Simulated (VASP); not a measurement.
# YN (Fm-3m) in VASP: further runs

YN is run at these levels: PBEsol; tasks: single point.

Program: VASP 6.6.1. These are calculated values, not measurements. Logs are shortened: lines on timing, memory, paths and dates and some standing lists are left out, and cuts for length are marked.

## (1) The cell of the first run

The structure is cubic, space group Fm-3m (No. 225). The conventional cell has a = 4.812 Å, b = 4.812 Å, c = 4.812 Å, α = 90.00°, β = 90.00°, γ = 90.00°. Y (site symmetry m-3m) has 6 N at 2.41 Å within 3.2 Å. Within 3.2 Å of N (site symmetry m-3m) lie 6 Y at 2.41 Å.

## (2) Single point, PBEsol

INCAR reads:

```
ALGO = Normal ; EDIFF = 1E-6
ENCUT = 600 ; GGA = PS
GGA_COMPAT = F ; ISIF = 2
ISMEAR = -1 ; LASPH = T
LCHARG = F ; LREAL = F
LWAVE = F ; NBANDS = 15
NELM = 120 ; PREC = Accurate
SIGMA = 0.05
```

KPOINTS reads:

```
k-points
0
Gamma
  9 9 9
```

POSCAR reads:

```
YN
1.0
    0.0000000000      2.4061606274      2.4061606274
    2.4061606274      0.0000000000      2.4061606274
    2.4061606274      2.4061606274      0.0000000000
Y N
1 1
Direct
    0.0000000000      0.0000000000      0.0000000000
    0.5000000000      0.5000000000      0.5000000000
```

Potentials or basis: VASP PAW PBE potentials, release 64 (Y_sv, N).

The run is started by

```sh
$ cat potpaw_PBE.64/Y_sv/POTCAR potpaw_PBE.64/N/POTCAR > POTCAR
$ mpirun -np 1 vasp_std > vasp.out
```

OUTCAR:

```text
EDIFF = 1E-6
   ENCUT = 600
   GGA = PS
   ISIF = 2
   ISMEAR = -1
   LASPH = T
   LREAL = F
   NELM = 120
   PREC = Accurate

 ion  position               nearest neighbor table
   1  0.000  0.000  0.000-   2 2.41   2 2.41   2 2.41   2 2.41   2 2.41   2 2.41
   2  0.500  0.500  0.500-   1 2.41   1 2.41   1 2.41   1 2.41   1 2.41   1 2.41

  LATTYP: Found a face centered cubic cell.
 ALAT       =     4.8123212548

  Lattice vectors:

 A1 = (   0.0000000000,   2.4061606274,   2.4061606274)
 A2 = (   2.4061606274,   0.0000000000,   2.4061606274)
 A3 = (   2.4061606274,   2.4061606274,   0.0000000000)

Analysis of symmetry for initial positions (statically):
=====================================================================
 Subroutine PRICEL returns:
 Original cell was already a primitive cell.

 Routine SETGRP: Setting up the symmetry group for a
 face centered cubic supercell.

 Subroutine GETGRP returns: Found 48 space group operations
 (whereof 48 operations were pure point group operations)
 out of a pool of 48 trial point group operations.

The static configuration has the point symmetry O_h .

Analysis of symmetry for dynamics (positions and initial velocities):
=====================================================================
 Subroutine PRICEL returns:
 Original cell was already a primitive cell.

 Routine SETGRP: Setting up the symmetry group for a
 face centered cubic supercell.

 Subroutine GETGRP returns: Found 48 space group operations
 (whereof 48 operations were pure point group operations)
 out of a pool of 48 trial point group operations.

The dynamic configuration has the point symmetry O_h .

 Subroutine INISYM returns: Found 48 space group operations
 (whereof 48 operations are pure point group operations),
 and found     1 'primitive' translations

----------------------------------------------------------------------------------------

                                     Primitive cell

  volume of cell :      27.8615

  direct lattice vectors                    reciprocal lattice vectors
     0.000000000  2.406160627  2.406160627    -0.207799926  0.207799926  0.207799926
     2.406160627  0.000000000  2.406160627     0.207799926 -0.207799926  0.207799926
     2.406160627  2.406160627  0.000000000     0.207799926  0.207799926 -0.207799926

  length of vectors
     3.402824993  3.402824993  3.402824993     0.359920029  0.359920029  0.359920029

  position of ions in fractional coordinates (direct lattice)
     0.000000000  0.000000000  0.000000000
     0.500000000  0.500000000  0.500000000

  ion indices of the primitive-cell ions
   primitive index   ion index
                 1           1
                 2           2

----------------------------------------------------------------------------------------

 KPOINTS: k-points

Automatic generation of k-mesh.
 Grid dimensions read from file:
 generate k-points for:    9    9    9

 Generating k-lattice:

  Cartesian coordinates                     Fractional coordinates (reciprocal lattice)
    -0.023088881  0.023088881  0.023088881     0.111111111  0.000000000  0.000000000
     0.023088881 -0.023088881  0.023088881     0.000000000  0.111111111  0.000000000
     0.023088881  0.023088881 -0.023088881     0.000000000  0.000000000  0.111111111

  Length of vectors
     0.039991114  0.039991114  0.039991114

  Shift w.r.t. Gamma in fractional coordinates (k-lattice)
     0.000000000  0.000000000  0.000000000

 Subroutine IBZKPT returns following result:
 ===========================================

 Found     35 irreducible k-points:

 Following reciprocal coordinates:
            Coordinates               Weight
  0.000000  0.000000  0.000000      1.000000
  0.111111  0.000000  0.000000      8.000000
  0.222222  0.000000  0.000000      8.000000
  0.333333  0.000000  0.000000      8.000000
  0.444444  0.000000  0.000000      8.000000
  0.111111  0.111111  0.000000      6.000000
[... 16 lines left out ...]
 -0.333333  0.333333  0.000000     12.000000
  0.444444  0.444444  0.000000      6.000000
 [... further k-points ...]
   k-points           NKPTS =     35   k-points in BZ     NKDIM =     35   number of bands    NBANDS=     15
   number of dos      NEDOS =    301   number of ions     NIONS =      2
   total plane-waves  NPLWV =  21952
   dimension x,y,z NGX =    28 NGY =   28 NGZ =   28
   dimension x,y,z NGXF=    56 NGYF=   56 NGZF=   56
   ions per type =               1   1
   NGX,Y,Z   is equivalent  to a cutoff of  13.68, 13.68, 13.68 a.u.
   NGXF,Y,Z  is equivalent  to a cutoff of  27.36, 27.36, 27.36 a.u.
 SYSTEM =  unknown system
   PREC   = accura    normal or accurate (medium, high low for compatibility)
   ISTART =      0    job   : 0-new  1-cont  2-samecut
   ICHARG =      2    charge: 1-file 2-atom 10-const
   ISPIN  =      1    spin polarized calculation?
   LNONCOLLINEAR =      F non collinear calculations
   LSORBIT =      F    spin-orbit coupling
   LASPH  =      T    aspherical Exc in radial PAW
   ENCUT  =  600.0 eV  44.10 Ry    6.64 a.u.   6.80  6.80  6.80*2*pi/ulx,y,z
   NELM   =    120;   NELMIN=  2; NELMDL= -5     # of ELM steps
   EDIFF  = 0.1E-05   stopping-criterion for ELM
   LREAL  =      F    real-space projection
   EDIFFG = 0.1E-04   stopping-criterion for IOM
   NSW    =      0    number of steps for IOM
   IBRION =     -1    ionic relax: 0-MD 1-quasi-New 2-CG
   NFREE  =      0    steps in history (QN), initial steepest desc. (CG)
   ISIF   =      2    stress and relaxation
   ISYM   =      2    0-nonsym 1-usesym 2-fastsym
   POTIM  = 0.5000    time-step for ionic-motion
   TEBEG  =    0.0;   TEEND  =   0.0 temperature during run
   PSTRESS=    0.0 pullay stress
   NELECT =      16.0000    total number of electrons
   NUPDOWN=      -1.0000    fix difference up-down
   EMIN   =  10.00;   EMAX   =-10.00  energy-range for DOS
   EFERMI =   0.00;   METHOD = LEGACY
   ISMEAR =    -1;   SIGMA  =   0.05  broadening in eV -4-tet -1-fermi 0-gaus
   EFERMI_NEDOS =   21; number of points for ismear=-14 and -15
   IALGO  =     38    algorithm
   IMIX   =      4    mixing-type and parameters
     AMIX     =   0.40;   BMIX     =  1.00
     AMIX_MAG =   1.60;   BMIX_MAG =  1.00
  volume/ion in A,a.u.               =      13.93        94.01
  Fermi-wavevector in a.u.,A,eV,Ry     =   1.360756  2.571456 25.193316  1.851656
  Thomas-Fermi vector in A             =   2.487391
   LORBIT       =      0    0 simple, 1 ext, 2 COOP (PROOUT), +10 PAW based schemes
   GGA     = PS    functional components
   LHFCALC =     F    Hartree Fock is set to
   AEXX    =    0.0000 exact exchange contribution
   IVDW    =     0    specifies the selected vdW correction
   LEPSILON=     F    determine dielectric tensor
   LRPA    =     F    only Hartree local field effects (RPA)
 non-spin polarized calculation
  energy-cutoff  :      600.00
  volume of cell :       27.86
 maximum number of plane-waves:       944
   NGX = 13   NGY = 13   NGZ = 13

 number of electron      16.0000001 magnetization

 Free energy of the ion-electron system (eV)
  ---------------------------------------------------
  ext. energy  EPLUGINS =         0.00000000
  ---------------------------------------------------
  free energy    TOTEN  =       -19.12064997 eV

  energy without entropy =      -19.11986962  energy(sigma->0) =      -19.12025980

 E-fermi :   4.3117     XC(G=0): -11.6783

 val. band max:        4.2928873940   @ k =   0.0000   0.0000   0.0000
 cond. band min:       4.3757952679   @ k =   0.4444   0.4444   0.0000
 fundamental gap:      0.0829078739
 Fermi energy:         4.3116598824

 k-point     1 :       0.0000    0.0000    0.0000
  band No.  band energies     occupation
      1     -36.1976      2.00000
      2     -15.8212      2.00000
      3     -15.8212      2.00000
      4     -15.8212      2.00000
      5      -8.6950      2.00000
      6       4.2929      1.18556
      7       4.2929      1.18556
      8       4.2929      1.18555
      9       7.4567      0.00000
     10       7.4567      0.00000
     11       7.4567      0.00000
     12       8.8105      0.00000
     13       9.5857      0.00000
     14       9.5857      0.00000
     15      15.1390      0.00000

 k-point     2 :       0.1111    0.0000    0.0000
  band No.  band energies     occupation
      1     -36.1802      2.00000
      2     -16.0096      2.00000
      3     -15.8328      2.00000
      4     -15.8328      2.00000
      5      -8.4442      2.00000
      6       3.5208      2.00000
      7       3.8523      1.99980
      8       3.8523      1.99980
      9       7.5567      0.00000
     10       7.7769      0.00000
     11       7.7769      0.00000
     12       9.5103      0.00000
     13      10.2482      0.00000
     14      10.2482      0.00000
     15      15.9897      0.00000

 k-point     3 :       0.2222    0.0000    0.0000
  band No.  band energies     occupation
      1     -36.1358      2.00000
      2     -16.4445      2.00000
      3     -15.8619      2.00000
      4     -15.8619      2.00000
      5      -7.8381      2.00000
      6       2.1082      2.00000
      7       3.0245      2.00000
      8       3.0245      2.00000
      9       7.8761      0.00000
     10       8.6163      0.00000
     11       8.6163      0.00000
     12      10.8961      0.00000
     13      11.7645      0.00000
     14      11.7645      0.00000
     15      17.8989      0.00000
[... 343 lines left out ...]
 k-point    23 :      -0.3333    0.3333    0.0000
  band No.  band energies     occupation
      1     -36.0101      2.00000
      2     -16.7118      2.00000
      3     -16.5507      2.00000
      4     -16.0447      2.00000
      5      -7.4430      2.00000
      6       1.4251      2.00000
      7       2.5215      2.00000
      8       2.7106      2.00000
      9       7.9596      0.00000
     10      10.0676      0.00000
     11      11.0296      0.00000
     12      12.3210      0.00000
     13      14.3629      0.00000
     14      16.9712      0.00000
     15      17.8659      0.00000

 k-point    24 :       0.4444    0.4444    0.0000
  band No.  band energies     occupation
      1     -36.0049      2.00000
      2     -16.8221      2.00000
      3     -16.1998      2.00000
      4     -16.1998      2.00000
      5      -8.2177      2.00000
      6       2.7075      2.00000
      7       3.9245      1.99913
      8       3.9245      1.99913
      9       4.3758      0.43418
     10      11.3890      0.00000
     11      11.8898      0.00000
     12      12.5361      0.00000
     13      12.5361      0.00000
     14      14.8672      0.00000
     15      16.6802      0.00000

 [... further k-points ...]
[... 5 lines left out ...]
  --------------------------------------------------------------------------------------
  -------------------------------------------------------------------------------------
  Total        0.8201023      0.8201023      0.8201023     -0.0000000     -0.0000000      0.0000000
  in kB       47.1601042     47.1601042     47.1601042     -0.0000000     -0.0000000      0.0000000
  external PRESSURE =      47.1601042 kB  Pullay stress =       0.0000000 kB

 VOLUME and BASIS-vectors are now :
 -----------------------------------------------------------------------------
  energy-cutoff  :      600.00
  volume of cell :       27.86
      direct lattice vectors                 reciprocal lattice vectors
     0.000000000  2.406160627  2.406160627    -0.207799926  0.207799926  0.207799926
     2.406160627  0.000000000  2.406160627     0.207799926 -0.207799926  0.207799926
     2.406160627  2.406160627  0.000000000     0.207799926  0.207799926 -0.207799926

 POSITION                                       TOTAL-FORCE (eV/Angst)
 -----------------------------------------------------------------------------------
      0.00000      0.00000      0.00000        -0.000000      0.000000     -0.000000
      2.40616      2.40616      2.40616         0.000000     -0.000000      0.000000
 -----------------------------------------------------------------------------------
    total drift:                                0.000000      0.000000      0.000000

  FREE ENERGIE OF THE ION-ELECTRON SYSTEM (eV)
  ---------------------------------------------------
  free  energy   TOTEN  =       -19.1206499730 eV

  energy  without entropy=      -19.1198696186  energy(sigma->0) =      -19.12025980
```

It took 24 s on 1 thread of Intel Xeon Platinum 8488C (Sapphire Rapids), shared host; peak memory 0.18 GiB.

What came out:

```
Free energy            : -19.1206 eV
Pressure               : 4.7 GPa
Band gap on the k mesh : 0.08 eV, indirect (least direct gap 0.45 eV)
```

Levels at points of the mesh, in eV from the valence-band top:
```tsv
k point	band 6	band 7	band 8	band 9	band 10	band 11
(0.00, 0.00, 0.00)	0.00	0.00	0.00	3.16	3.16	3.16
```

Caveat: the PAW data sets were made with another functional, which shifts forces and pressure a little. A k mesh can miss the band edges.

## (3) Single point, PBEsol

This run uses another cell than the first one, of 13.59 Å³/atom, 0.975 times its volume.

INCAR reads:

```
PREC = Accurate ; ENCUT = 600
EDIFF = 1E-6 ; ISMEAR = -1
SIGMA = 0.05 ; LREAL = False
LASPH = True ; NELM = 120
ALGO = Normal ; ISIF = 2
LWAVE = False ; LCHARG = False
GGA = PS ; NBANDS = 15
GGA_COMPAT = False
```

KPOINTS reads:

```
Automatic mesh
0
Gamma
  9 9 9
```

POSCAR reads:

```
YN
1.0
    0.0000000000      2.3862957560      2.3862957560
    2.3862957560      0.0000000000      2.3862957560
    2.3862957560      2.3862957560      0.0000000000
Y N
1 1
Direct
    0.0000000000      0.0000000000      0.0000000000
    0.5000000000      0.5000000000      0.5000000000
```

Potentials or basis: VASP PAW PBE potentials, release 64 (Y_sv, N).

The run is started by

```sh
$ cat potpaw_PBE.64/Y_sv/POTCAR potpaw_PBE.64/N/POTCAR > POTCAR
$ mpirun -np 1 vasp_std > vasp.out
```

Wall time 26 s (1 thread of Intel Xeon Platinum 8488C (Sapphire Rapids), shared host); peak memory 0.18 GiB.

It converged, with:

```
Free energy : -19.0894 eV
Pressure    : 9.7 GPa
```

Levels at points of the mesh, in eV from the Fermi level:
| k point | band 6 | band 7 | band 8 | band 9 | band 10 | band 11 |
| --- | --- | --- | --- | --- | --- | --- |
| (0.00, 0.00, 0.00) | 0.01 | 0.01 | 0.01 | 3.21 | 3.21 | 3.21 |

Caveat: the PAW data sets were made with another functional, which shifts forces and pressure a little.

## (4) Single point, PBEsol

This run uses another cell than the first one, of 14.32 Å³/atom, 1.028 times its volume.

INCAR reads:

```
SYSTEM = YN
ALGO     = Normal         ! electronic algorithm
EDIFF    = 1E-6           ! SCF threshold, eV
ENCUT    = 600            ! plane-wave cutoff, eV
GGA      = PS             ! functional
GGA_COMPAT= .False.      
ISIF     = 2              ! what is computed and relaxed
ISMEAR   = -1             ! smearing method
LASPH    = .True.         ! aspherical terms in the spheres
LCHARG   = .False.        ! write CHGCAR
LREAL    = .False.        ! projectors in reciprocal space
LWAVE    = .False.        ! write WAVECAR
NBANDS   = 15             ! bands
NELM     = 120            ! most SCF steps
PREC     = Accurate       ! precision mode
SIGMA    = 0.05           ! smearing width, eV
```

KPOINTS reads:

```
k-points
0
Gamma
  9 9 9
  0 0 0
```

POSCAR reads:

```
YN
1.0
    0.0000000000      2.4285744428      2.4285744428
    2.4285744428      0.0000000000      2.4285744428
    2.4285744428      2.4285744428      0.0000000000
Y N
1 1
Direct
    0.0000000000      0.0000000000      0.0000000000
    0.5000000000      0.5000000000      0.5000000000
```

The run is started by

```sh
$ cat potpaw_PBE.64/Y_sv/POTCAR potpaw_PBE.64/N/POTCAR > POTCAR
$ mpirun -np 1 vasp_std > vasp.out
```

Run time: 25 s. Hardware: 1 thread of Intel Xeon Platinum 8488C (Sapphire Rapids), shared host; peak memory 0.18 GiB.

The run converged. Its results:

```yaml
Free_energy: -19.1320 eV
Pressure: -0.3 GPa
Band_gap_on_the_k_mesh: 0.13 eV, indirect (least direct gap 0.53 eV)
```

Levels at points of the mesh, in eV from the valence-band top:
| k point | band 5 | band 6 | band 7 | band 8 | band 9 | band 10 | band 11 | band 12 |
| --- | --- | --- | --- | --- | --- | --- | --- | --- |
| (0.00, 0.00, 0.00) | -12.92 | 0.00 | 0.00 | 0.00 | 3.12 | 3.12 | 3.12 | 4.25 |

Caveat: the PAW data sets were made with another functional, which shifts forces and pressure a little.

## (5) The runs side by side

```tsv
cell	gap on the mesh (eV)	pressure (GPa)
a = 3.403 Å, angles 60.0°, 2 atoms	0.08	4.7
a = 3.375 Å, angles 60.0°, 2 atoms	-	9.7
a = 3.435 Å, angles 60.0°, 2 atoms	0.13	-0.3
```

Alike in all rows: task single point; level PBEsol; potentials or basis VASP PAW PBE potentials, release 64 (Y_sv, N); no spin polarisation; k mesh 9 × 9 × 9; cutoff (eV) 600; smearing fermi-dirac 0.05 eV.

Caveats: the PAW data sets were made with another functional, which shifts forces and pressure a little.

Total energies depend on the potentials used, so only differences within one code and one set of settings carry meaning.
